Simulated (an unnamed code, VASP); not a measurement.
**One calculation of RbIr3, two programs**

```
Rb Ir
1.0
    -2.70065    2.70065    2.70065
     2.70065   -2.70065    2.70065
     2.70065    2.70065   -2.70065
Rb Ir
1 3
Direct
  0.00000 0.00000 0.00000
  0.00000 0.50000 0.50000
  0.50000 0.00000 0.50000
  0.50000 0.50000 0.00000
```

Alike in both runs: task relaxation of cell and atoms; functional PBE; k mesh 12 × 12 × 12; occupations gaussian, width 0.1 eV; no spin polarisation.

|  | VASP | unnamed code |
| --- | --- | --- |
| version | VASP 6.6.1 | unnamed code |
| potentials or method | VASP PAW PBE potentials, release 64 (Rb_sv, Ir) | scalar-relativistic, plane waves, PAW |
| plane-wave cutoff (eV) | 600 | 420 |
| valence electrons in the cell | 36 | 60 |

The unnamed code gave:

* gap on the k mesh at the Fermi level, each at its own relaxed structure (eV): none
* relaxed volume (Å³/atom): 19.98
* relaxed length of the cell vector where the two differ most in proportion (Å): 4.700

Task: What did VASP give for the same quantities?

Result: gap on the k mesh at the Fermi level, each at its own relaxed structure (eV): none; relaxed volume (Å³/atom): 20.09; relaxed length of the cell vector where the two differ most in proportion (Å): 4.709.

A gap of «none» marks a metal or a gap that the smearing closes. VASP's potentials hold 36 valence electrons a cell and the unnamed code's 60, so a difference there can come from the potentials and not from the codes.

Spin-orbit coupling is off throughout.

How long it took:

|  | VASP | unnamed code |
| --- | --- | --- |
| wall time | not given | 65 s |
| run on | 1 core | 1 thread |
| processor | Intel Xeon Platinum 8259CL (Skylake/Cascade Lake) | Arm Neoverse V2 |
| launch command | `mpirun -np 1 vasp_std > vasp.out` | `dft run input.yaml --threads 1 --pin off --max-ram 2048MiB --backend cpu --events-out ev --progress --plain --runs-dir out` |

Each time is that of a single run on a host shared with other jobs, which can slow it. The unnamed code's time covers its whole relaxation, of 6 steps. The unnamed code was a development build.
